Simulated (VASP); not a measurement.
Wanted: the native input for a VASP 6.6.1 run.

| Property | Result |
| --- | --- |
| Task | relaxation of cell and atoms |
| Functional | LDA |
| Potentials or basis | VASP PAW LDA potentials, release 64 (Ba_sv, Ga_d, H) |
| Cutoff | 600 eV |
| k mesh | 5 × 5 × 4 |
| Occupations | fermi-dirac, width 0.1 eV |
| Spin | no spin polarisation |
| Dipole correction | no |
| Further INCAR settings | ALGO = Normal; EDIFF = 1e-06; IBRION = 2; EDIFFG = -0.005; NSW = 80; ISIF = 3 |

The structure of BaGa2H2 lies in POSCAR:

```
BaGa2H2
1.0
    4.5286000000      0.0000000000      0.0000000000
   -2.2643000000      3.9218800000      0.0000000000
    0.0000000000      0.0000000000      4.8991000000
Ba Ga H
1 2 2
Direct
    0.0000000000      0.0000000000      0.0000000000
    0.3333333333      0.6666666667      0.4680000000
    0.6666666667      0.3333333333      0.5320000000
    0.3333333333      0.6666666667      0.1232000000
    0.6666666667      0.3333333333      0.8768000000
```

These files were run (other wordings do the same):

INCAR

```
  ALGO = Normal
  EDIFF = 1E-6
  EDIFFG = -0.005
  ENCUT = 600
  IBRION = 2
  ISIF = 3
  ISMEAR = -1
  LASPH = True
  LCHARG = False
  LREAL = False
  LWAVE = False
  NELM = 80
  NSW = 80
  PREC = Accurate
  SIGMA = 0.1
```

KPOINTS

```
k-points
0
Gamma
  5 5 4
```

Potentials or basis: VASP PAW LDA potentials, release 64 (Ba_sv, Ga_d, H).

Command:

```bash
$ cat potpaw_LDA.64/Ba_sv/POTCAR potpaw_LDA.64/Ga_d/POTCAR potpaw_LDA.64/H/POTCAR > POTCAR
$ mpirun -np 1 vasp_std > vasp.out
```

It gave:

```json
{
  "Relaxed volume": "16.25 Å³/atom",
  "Relaxed cell": "a = 4.445 Å, b = 4.445 Å, c = 4.748 Å, α = 90.00°, β = 90.00°, γ = 120.00°",
  "Space group after relaxing (to 0.1 Å)": "P-3m1 (No. 164)",
  "Energy gained by relaxing": "11.7 meV/atom",
  "Ionic steps": "19",
  "Pressure after relaxing": "0.0 GPa",
  "Largest force after relaxing": "0.004 eV/Å",
  "Band gap on the k mesh": "zero (bands 19 and 20 overlap by 0.52 eV)"
}
```

Caveat: spin-orbit coupling is left out, which moves the levels of the heavy elements.

Wall time 3 min on 1 thread of Intel Xeon 8481C, on a shared host, peak memory 0.24 GiB.
